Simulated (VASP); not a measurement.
Input of a VASP 6.6.1 run:

The input INCAR:

```
SYSTEM = GaH
ALGO = Normal
EDIFF = 1E-6
ENCUT = 520
GGA = PE
ISIF = 2
ISMEAR = 0
LASPH = .True.
LCHARG = .False.
LREAL = .False.
LWAVE = .False.
NBANDS = 14
NELM = 100
PREC = Accurate
SIGMA = 0.1
```

Contents of KPOINTS:

```
k-points
0
Gamma
  18 18 14
  0 0 0
```

Contents of POSCAR:

```
GaH
1.0
    2.6840168187      0.0000000000      0.0000000000
   -1.3420084093      2.3244267491      0.0000000000
    0.0000000000      0.0000000000      3.4674180758
Ga H
1 1
Direct
    0.0000000000      0.0000000000      0.0000000000
    0.0000000000      0.0000000000      0.5000000000
```

Potentials or basis: VASP PAW PBE potentials, release 64 (Ga_d, H).

Launch:

```bash
$ cat potpaw_PBE.64/Ga_d/POTCAR potpaw_PBE.64/H/POTCAR > POTCAR
$ mpirun -np 1 vasp_std > vasp.out
```

Problem. Estimate the band gap on the k mesh.

Solution. Zero (bands 7 and 8 overlap by 3.16 eV).

Problem. What does it give for the pressure?

Solution. 6.9 GPa.

Caveat: the cell stands under pressure.

Time and hardware: the PBE single point behind this (2 atoms in its input) needed 1.8 min (wall time) on one MPI rank of Intel Xeon 8259CL. The host was shared with other jobs, which can slow a run.
